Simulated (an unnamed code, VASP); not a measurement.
# MnPt2: VASP beside the unnamed code

```
CELL_PARAMETERS angstrom
2.69325 0.00000 0.00000
-1.34662 2.33242 0.00000
0.00000 0.00000 6.50441
ATOMIC_POSITIONS crystal
Mn 0.00000 0.00000 0.00000
Pt 0.33333 0.66667 0.68589
Pt 0.66667 0.33333 0.31411
```

Alike in both runs: functional PBEsol; k mesh 18 × 18 × 8; occupations gaussian, width 0.1 eV; no spin polarisation.

The unnamed code relaxed the structure, and its values are those at the end. VASP's run is a single point on that final structure, the one shown.

```csv
,VASP,unnamed code
version,VASP 6.6.1,unnamed code
potentials or method,"VASP PAW PBE potentials, release 64 (Mn_pv, Pt)","scalar-relativistic, plane waves, PAW"
plane-wave cutoff (eV),520,420
valence electrons in the cell,33,51
```

|  | VASP | unnamed code | unnamed code less VASP |
| --- | --- | --- | --- |
| gap on the k mesh at the Fermi level (eV) | none | none | - |
| pressure (GPa) | -0.3 | 0.0 | +0.31 |
| rms of the force components (eV/Å) | 0.003 | 0.000 | -0.0033 |

VASP's potentials were made for PBE, not for PBEsol. A gap of «none» marks a metal or a gap that the smearing closes. With one functional, cell and mesh, what is left measures potentials, basis and numerics. VASP's potentials hold 33 valence electrons a cell and the unnamed code's 51, so a difference there can come from the potentials and not from the codes.

Neither program's run includes spin-orbit coupling.

Run times:

|  | VASP | unnamed code |
| --- | --- | --- |
| wall time | not given | 118 s |
| run on | 1 core | 1 thread |
| processor | Intel Xeon Platinum 8488C (Sapphire Rapids) | Intel Xeon Platinum 8488C (Sapphire Rapids) |
| launch command | `mpirun -np 1 vasp_std > vasp.out` | `dft run input.yaml --threads 1 --pin off --max-ram 2560MiB --backend cpu --events-out ev --progress --plain --runs-dir out` |

Each time is that of a single run on a shared host, so it is rough. The unnamed code's time covers its whole relaxation, of 7 steps. The unnamed code was a development build.
